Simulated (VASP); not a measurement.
Mn3Cu: single point with r2SCAN

Mn3Cu:

```
Mn Cu
1.0
     3.53433    0.00000    0.00000
     0.00000    3.53433    0.00000
     0.00000    0.00000    3.53433
Mn Cu
3 1
Direct
  0.00000 0.50000 0.50000
  0.50000 0.00000 0.50000
  0.50000 0.50000 0.00000
  0.00000 0.00000 0.00000
```

```yaml
Program: VASP 6.6.1
Task: single point
Functional: r2SCAN
Potentials_or_basis: VASP PAW PBE potentials, release 64 (Mn_pv, Cu)
Cutoff: 520 eV
k_mesh: 12 × 12 × 12
Occupations: gaussian, width 0.1 eV
Spin: no spin polarisation
```

- Pressure: -8.7 GPa
- Band gap on the k mesh: zero (bands 25 and 26 overlap by 1.36 eV)

Levels at points of the mesh, in eV from the Fermi level:
```csv
k point,band 23,band 24,band 25,band 26,band 27,band 28
"(0.00, 0.00, 0.00)",0.46,0.46,1.00,1.00,1.36,1.67
"(0.50, 0.00, 0.00)",-0.90,-0.82,-0.20,-0.05,-0.05,0.12
"(0.50, 0.50, 0.00)",-0.97,-0.97,-0.50,-0.35,-0.35,0.16
"(0.50, 0.50, 0.50)",-0.60,-0.60,0.05,0.36,0.36,0.36
```

Run time: 5.7 min on 1 thread of Oxide Virtual Turin-like Processor, with other jobs on the host, peak memory 0.2 GiB.

Caveat: the cell stands under tension; the PAW data sets were made with another functional, which shifts forces and pressure a little; the run has no spin polarisation. Spin polarisation is off, so any magnetic state and its effect on volume and gap are missing.
